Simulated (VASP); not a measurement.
# TiMo (Cmmm) in VASP: a series of runs

Runs on TiMo. Level: LDA. Tasks: single point.

Program: VASP 6.6.1. These are calculated values, not measurements. Logs are shortened: lines on timing, memory, paths and dates and some standing lists are left out, and cuts for length are marked.

### Step 1. The cell of the first run

Symmetry: Cmmm, No. 65, orthorhombic system. Conventional cell: a = 3.187 Å, b = 4.721 Å, c = 4.251 Å, α = 90.00°, β = 90.00°, γ = 90.00°. Within 3.5 Å of Ti (site symmetry mmm) lie 8 Mo at 2.66 to 3.18 Å and 6 Ti at 2.85 to 3.19 Å. Within 3.5 Å of Mo (site symmetry mmm) lie 8 Ti at 2.66 to 3.18 Å and 6 Mo at 2.85 to 3.19 Å.

### Step 2. Single point, LDA, non-collinear spin, zero start, spin-orbit coupling

INCAR

```
PREC     = Accurate       # precision mode
ENCUT    = 500            # plane-wave cutoff, eV
EDIFF    = 1E-6           # SCF threshold, eV
ISMEAR   = 1              # smearing method
SIGMA    = 0.05           # smearing width, eV
LREAL    = False          # projectors in reciprocal space
LASPH    = True           # aspherical terms in the spheres
NELM     = 200            # most SCF steps
ALGO     = Normal         # electronic algorithm
ISIF     = 2              # what is computed and relaxed
LWAVE    = False          # write WAVECAR
LCHARG   = False          # write CHGCAR
MAGMOM   = 0 0 0 0 0 0    # initial moments
LORBIT   = 11             # projections on sites
LSORBIT  = True           # spin-orbit coupling
GGA_COMPAT= False        
LORBMOM  = True         
LMAXMIX  = 4              # l up to which the mixer works
GGA      = CA             # functional
NBANDS   = 38             # bands
```

KPOINTS

```
Automatic mesh
0
Gamma
  5 5 3
```

POSCAR

```
TiMo
1.0
    1.5935720000     -2.3604230000      0.0000000000
    1.5935720000      2.3604230000      0.0000000000
    0.0000000000      0.0000000000      4.2507220000
Ti Mo
1 1
Direct
    0.5000000000      0.5000000000      0.5000000000
    0.0000000000      0.0000000000      0.0000000000
```

Potentials or basis: VASP PAW LDA potentials, release 64 (Ti_sv, Mo_sv).

Launch:

```console
> cat potpaw_LDA.64/Ti_sv/POTCAR potpaw_LDA.64/Mo_sv/POTCAR > POTCAR
> mpirun -np 1 vasp_ncl > vasp.out
```

OUTCAR:

```text
PREC = Accurate
   ENCUT = 500
   EDIFF = 1E-6
   ISMEAR = 1
   LREAL = False
   LASPH = True
   NELM = 200
   ISIF = 2
   LORBIT = 11
   LSORBIT = True
   GGA = CA

 ion  position               nearest neighbor table
   1  0.500  0.500  0.500-   2 2.66   2 2.66   2 2.66   2 2.66   2 3.18   2 3.18   2 3.18   2 3.18

   2  0.000  0.000  0.000-   1 2.66   1 2.66   1 2.66   1 2.66   1 3.18   1 3.18   1 3.18   1 3.18

  LATTYP: Found a base centered orthorhombic cell.
 ALAT       =     3.1871440000
 B/A-ratio  =     1.4812151569
 C/A-ratio  =     1.3337088001

  Lattice vectors:

 A1 = (   1.5935720000,  -2.3604230000,   0.0000000000)
 A2 = (   1.5935720000,   2.3604230000,   0.0000000000)
 A3 = (   0.0000000000,   0.0000000000,   4.2507220000)

Analysis of symmetry for initial positions (statically):
=====================================================================
 Subroutine PRICEL returns:
 Original cell was already a primitive cell.

 Routine SETGRP: Setting up the symmetry group for a
 base centered orthorhombic supercell.

 Subroutine GETGRP returns: Found  8 space group operations
 (whereof  8 operations were pure point group operations)
 out of a pool of  8 trial point group operations.

The static configuration has the point symmetry D_2h.

Analysis of symmetry for dynamics (positions and initial velocities):
=====================================================================
 Subroutine PRICEL returns:
 Original cell was already a primitive cell.

 Routine SETGRP: Setting up the symmetry group for a
 base centered orthorhombic supercell.

 Subroutine GETGRP returns: Found  8 space group operations
 (whereof  8 operations were pure point group operations)
 out of a pool of  8 trial point group operations.

The dynamic configuration has the point symmetry D_2h.

Analysis of structural, dynamic, and magnetic symmetry:
=====================================================================
 Subroutine PRICEL returns:
 Original cell was already a primitive cell.

 Routine SETGRP: Setting up the symmetry group for a
 base centered orthorhombic supercell.

 Subroutine GETGRP returns: Found  8 space group operations
 (whereof  8 operations were pure point group operations)
 out of a pool of  8 trial point group operations.

The overall configuration has the point symmetry D_2h.

 Subroutine INISYM returns: Found  8 space group operations
 (whereof  8 operations are pure point group operations),
 and found     1 'primitive' translations

----------------------------------------------------------------------------------------

                                     Primitive cell

  volume of cell :      31.9782

  direct lattice vectors                    reciprocal lattice vectors
     1.593572000 -2.360423000  0.000000000     0.313760533 -0.211826440  0.000000000
     1.593572000  2.360423000  0.000000000     0.313760533  0.211826440  0.000000000
     0.000000000  0.000000000  4.250722000     0.000000000  0.000000000  0.235254152

  length of vectors
     2.847993760  2.847993760  4.250722000     0.378571146  0.378571146  0.235254152

  position of ions in fractional coordinates (direct lattice)
     0.500000000  0.500000000  0.500000000
     0.000000000  0.000000000  0.000000000

  ion indices of the primitive-cell ions
   primitive index   ion index
                 1           1
                 2           2

----------------------------------------------------------------------------------------

 KPOINTS: Automatic mesh

Automatic generation of k-mesh.
 Grid dimensions read from file:
 generate k-points for:    5    5    3

 Generating k-lattice:

  Cartesian coordinates                     Fractional coordinates (reciprocal lattice)
     0.062752107 -0.042365288  0.000000000     0.200000000  0.000000000  0.000000000
     0.062752107  0.042365288  0.000000000     0.000000000  0.200000000  0.000000000
     0.000000000  0.000000000  0.078418051     0.000000000  0.000000000  0.333333333

  Length of vectors
     0.075714229  0.075714229  0.078418051

  Shift w.r.t. Gamma in fractional coordinates (k-lattice)
     0.000000000  0.000000000  0.000000000

 Subroutine IBZKPT returns following result:
 ===========================================

 Found     18 irreducible k-points:

 Following reciprocal coordinates:
            Coordinates               Weight
  0.000000  0.000000  0.000000      1.000000
[... 49 lines left out ...]
   EFERMI =   0.00;   METHOD = LEGACY
   ISMEAR =     1;   SIGMA  =   0.05  broadening in eV -4-tet -1-fermi 0-gaus
   EFERMI_NEDOS =   21; number of points for ismear=-14 and -15
   IALGO  =     38    algorithm
   IMIX   =      4    mixing-type and parameters
     AMIX     =   0.40;   BMIX     =  1.00
     AMIX_MAG =   1.60;   BMIX_MAG =  1.00
  volume/ion in A,a.u.               =      15.99       107.90
  Fermi-wavevector in a.u.,A,eV,Ry     =   1.527969  2.887443 31.765375  2.334689
  Thomas-Fermi vector in A             =   2.635792
   LORBIT       =     11    0 simple, 1 ext, 2 COOP (PROOUT), +10 PAW based schemes
   GGA     = CA    functional components
   LHFCALC =     F    Hartree Fock is set to
   AEXX    =    0.0000 exact exchange contribution
   IVDW    =     0    specifies the selected vdW correction
   LEPSILON=     F    determine dielectric tensor
   LRPA    =     F    only Hartree local field effects (RPA)
 Methfessel and Paxton  Order N= 1 SIGMA  =   0.05
  energy-cutoff  :      500.00
  volume of cell :       31.98
 maximum number of plane-waves:      1646
 NGX is ok and might be reduce to    24

 number of electron      26.0000000 magnetization       0.0000000      0.0000000      0.0000000

 number of electron      25.9999998 magnetization       0.0000000      0.0000000     -0.0000000

 number of electron      25.9999998 magnetization       0.0000000     -0.0000000     -0.0000000

 Free energy of the ion-electron system (eV)
  ---------------------------------------------------
  ext. energy  EPLUGINS =         0.00000000
  ---------------------------------------------------
  free energy    TOTEN  =       -20.98368759 eV

  energy without entropy =      -20.98295879  energy(sigma->0) =      -20.98344466

 E-fermi :  10.1290     XC(G=0): -12.8197

 val. band max:       10.1126177251   @ k =   0.0000   0.0000   0.0000
 cond. band min:      10.1346120696   @ k =  -0.2000   0.2000   0.3333
 fundamental gap:      0.0219943445
 Fermi energy:        10.1289865855

 k-point     1 :       0.0000    0.0000    0.0000
  band No.  band energies     occupation
      1     -49.8454      1.00000
      2     -49.8454      1.00000
      3     -45.5228      1.00000
      4     -45.5228      1.00000
      5     -25.6080      1.00000
      6     -25.6080      1.00000
[... 727 lines left out ...]
     37      15.0472      0.00000
     38      15.0472      0.00000

------------------------ aborting loop because EDIFF is reached ----------------------------------------

  FORCE on cell =-STRESS in cart. coord.  units (eV):
  Direction    XX          YY          ZZ          XY          YZ          ZX
  --------------------------------------------------------------------------------------
  -------------------------------------------------------------------------------------
  Total       -2.1657670     -2.6484164     -2.6678012      0.0000000      0.0000000      0.0000000
  in kB     -108.5095825   -132.6913532   -133.6625755      0.0000000      0.0000000      0.0000000
  external PRESSURE =    -124.9545038 kB  Pullay stress =       0.0000000 kB

 VOLUME and BASIS-vectors are now :
 -----------------------------------------------------------------------------
  energy-cutoff  :      500.00
  volume of cell :       31.98
      direct lattice vectors                 reciprocal lattice vectors
     1.593572000 -2.360423000  0.000000000     0.313760533 -0.211826440  0.000000000
     1.593572000  2.360423000  0.000000000     0.313760533  0.211826440  0.000000000
     0.000000000  0.000000000  4.250722000     0.000000000  0.000000000  0.235254152

 POSITION                                       TOTAL-FORCE (eV/Angst)
 -----------------------------------------------------------------------------------
      1.59357      0.00000      2.12536         0.000000      0.000000      0.000000
      0.00000      0.00000      0.00000         0.000000     -0.000000      0.000000
 -----------------------------------------------------------------------------------
    total drift:                               -0.000000     -0.000000     -0.000000

  FREE ENERGIE OF THE ION-ELECTRON SYSTEM (eV)
  ---------------------------------------------------
  free  energy   TOTEN  =       -20.9836875892 eV

  energy  without entropy=      -20.9829587927  energy(sigma->0) =      -20.98344466

 orbital moment (x)

 # of ion     p       d       tot
 ----------------------------------------
  1         0.000   0.000   0.000
  2         0.000   0.000   0.000
 ----------------------------------------
            0.000   0.000   0.000

 orbital moment (y)

 # of ion     p       d       tot
 ----------------------------------------
  1         0.000   0.000   0.000
  2         0.000   0.000   0.000
 ----------------------------------------
            0.000   0.000   0.000

 orbital moment (z)

 # of ion     p       d       tot
 ----------------------------------------
  1         0.000  -0.000  -0.000
  2         0.000   0.000   0.000
 ----------------------------------------
            0.000   0.000   0.000

 Spin-Orbit-Coupling matrix elements

 Ion:    1  E_soc:     -0.0117673
 l=   1
     0.0000000    -0.0018030    -0.0018172
    -0.0018030     0.0000000    -0.0018017
    -0.0018172    -0.0018017     0.0000000
 l=   2
     0.0000000    -0.0000344     0.0000000    -0.0000148    -0.0000831
    -0.0000344     0.0000000    -0.0000823    -0.0000351    -0.0000327
     0.0000000    -0.0000823     0.0000000    -0.0001328     0.0000000
    -0.0000148    -0.0000351    -0.0001328     0.0000000    -0.0000464
    -0.0000831    -0.0000327     0.0000000    -0.0000464     0.0000000
 l=   3
     0.0000000     0.0000000     0.0000000     0.0000000     0.0000000     0.0000000     0.0000000
     0.0000000     0.0000000     0.0000000     0.0000000     0.0000000     0.0000000     0.0000000
     0.0000000     0.0000000     0.0000000     0.0000000     0.0000000     0.0000000     0.0000000
     0.0000000     0.0000000     0.0000000     0.0000000     0.0000000     0.0000000     0.0000000
     0.0000000     0.0000000     0.0000000     0.0000000     0.0000000     0.0000000     0.0000000
     0.0000000     0.0000000     0.0000000     0.0000000     0.0000000     0.0000000     0.0000000
     0.0000000     0.0000000     0.0000000     0.0000000     0.0000000     0.0000000     0.0000000

 Ion:    2  E_soc:     -0.2146849
 l=   1
     0.0000000    -0.0319967    -0.0315585
    -0.0319967     0.0000000    -0.0319212
    -0.0315585    -0.0319212     0.0000000
 l=   2
     0.0000000    -0.0006839     0.0000000    -0.0013227    -0.0033495
    -0.0006839     0.0000000    -0.0021845    -0.0007633    -0.0007746
     0.0000000    -0.0021845     0.0000000    -0.0022609     0.0000000
    -0.0013227    -0.0007633    -0.0022609     0.0000000    -0.0005266
    -0.0033495    -0.0007746     0.0000000    -0.0005266     0.0000000
 l=   3
     0.0000000     0.0000000     0.0000000     0.0000000     0.0000000     0.0000000     0.0000000
     0.0000000     0.0000000     0.0000000     0.0000000     0.0000000     0.0000000     0.0000000
     0.0000000     0.0000000     0.0000000     0.0000000     0.0000000     0.0000000     0.0000000
     0.0000000     0.0000000     0.0000000     0.0000000     0.0000000     0.0000000     0.0000000
     0.0000000     0.0000000     0.0000000     0.0000000     0.0000000     0.0000000     0.0000000
     0.0000000     0.0000000     0.0000000     0.0000000     0.0000000     0.0000000     0.0000000
     0.0000000     0.0000000     0.0000000     0.0000000     0.0000000     0.0000000     0.0000000

 total charge

# of ion       s       p       d       tot
------------------------------------------
    1        2.249   6.142   2.021  10.412
    2        2.379   6.129   4.032  12.540
--------------------------------------------------
tot          4.628  12.271   6.053  22.952

 magnetization (x)

# of ion       s       p       d       tot
------------------------------------------
    1        0.000   0.000   0.000   0.000
    2        0.000   0.000   0.000   0.000
--------------------------------------------------
tot          0.000   0.000   0.000   0.000

 magnetization (y)

# of ion       s       p       d       tot
------------------------------------------
    1        0.000   0.000   0.000   0.000
    2        0.000   0.000   0.000   0.000
--------------------------------------------------
tot          0.000   0.000   0.000   0.000

 magnetization (z)

# of ion       s       p       d       tot
------------------------------------------
    1        0.000   0.000   0.000   0.000
    2        0.000  -0.000   0.000  -0.000
--------------------------------------------------
tot          0.000  -0.000   0.000  -0.000
```

It took 26 s on 1 thread of Intel Xeon (Emerald Rapids), shared host; peak memory 0.2 GiB.

Results:

```yaml
Free_energy: -20.9837 eV
Pressure: -12.5 GPa
Net_moment: 0.00 μB per cell
Valence_electrons_inside_the_program's_atomic_spheres: Ti 10.41; Mo 12.54
```

Stress tensor (GPa, compression positive):
```
-10.85   0.00   0.00
  0.00 -13.27   0.00
  0.00   0.00 -13.37
```

Moments on the atoms (μB; x, y, z):
```
Ti  0.00 0.00 0.00
Mo  0.00 0.00 0.00
```

Caveat: the k points lie up to 0.49 Å⁻¹ apart.

### Step 3. Single point, LDA

INCAR

```
ALGO = Normal
EDIFF = 1E-6
ENCUT = 500
GGA = CA
GGA_COMPAT = F
ISIF = 2
ISMEAR = 1
LASPH = T
LCHARG = F
LREAL = F
LWAVE = F
NBANDS = 20
NELM = 120
PREC = Accurate
SIGMA = 0.05
```

KPOINTS

```
k-points
0
Gamma
  5 5 3
```

POSCAR is that of step 2.

Potentials or basis: VASP PAW LDA potentials, release 64 (Ti_sv, Mo_sv).

Launch:

```console
> cat potpaw_LDA.64/Ti_sv/POTCAR potpaw_LDA.64/Mo_sv/POTCAR > POTCAR
> mpirun -np 1 vasp_std > vasp.out
```

OUTCAR:

```text
EDIFF = 1E-6
   ENCUT = 500
   GGA = CA
   ISIF = 2
   ISMEAR = 1
   LASPH = T
   LREAL = F
   NELM = 120
   PREC = Accurate

 ion  position               nearest neighbor table
   1  0.500  0.500  0.500-   2 2.66   2 2.66   2 2.66   2 2.66   2 3.18   2 3.18   2 3.18   2 3.18

   2  0.000  0.000  0.000-   1 2.66   1 2.66   1 2.66   1 2.66   1 3.18   1 3.18   1 3.18   1 3.18

  LATTYP: Found a base centered orthorhombic cell.
 ALAT       =     3.1871440000
 B/A-ratio  =     1.4812151569
 C/A-ratio  =     1.3337088001
[... 597 lines left out ...]

  FORCE on cell =-STRESS in cart. coord.  units (eV):
  Direction    XX          YY          ZZ          XY          YZ          ZX
  --------------------------------------------------------------------------------------
  -------------------------------------------------------------------------------------
  Total       -2.1249707     -2.7042288     -2.6848974      0.0000000      0.0000000      0.0000000
  in kB     -106.4656008   -135.4876760   -134.5191279      0.0000000      0.0000000      0.0000000
  external PRESSURE =    -125.4908016 kB  Pullay stress =       0.0000000 kB

 VOLUME and BASIS-vectors are now :
 -----------------------------------------------------------------------------
  energy-cutoff  :      500.00
  volume of cell :       31.98
      direct lattice vectors                 reciprocal lattice vectors
     1.593572000 -2.360423000  0.000000000     0.313760533 -0.211826440  0.000000000
     1.593572000  2.360423000  0.000000000     0.313760533  0.211826440  0.000000000
     0.000000000  0.000000000  4.250722000     0.000000000  0.000000000  0.235254152

 POSITION                                       TOTAL-FORCE (eV/Angst)
 -----------------------------------------------------------------------------------
      1.59357      0.00000      2.12536        -0.000000      0.000000      0.000000
      0.00000      0.00000      0.00000         0.000000      0.000000      0.000000
 -----------------------------------------------------------------------------------
    total drift:                                0.000000      0.000000     -0.000000

  FREE ENERGIE OF THE ION-ELECTRON SYSTEM (eV)
  ---------------------------------------------------
  free  energy   TOTEN  =       -20.8703290440 eV

  energy  without entropy=      -20.8694896320  energy(sigma->0) =      -20.87004924
```

Run time: 10 s. Hardware: 1 thread of Intel Xeon 8481C, shared host; peak memory 0.14 GiB.

Results:

- Free energy: -20.8703 eV
- Pressure: -12.5 GPa
- Band gap on the k mesh: zero (bands 13 and 14 overlap by 0.92 eV)

Caveat: the k points lie up to 0.49 Å⁻¹ apart, too coarse for converged energies and pressures of a metal.
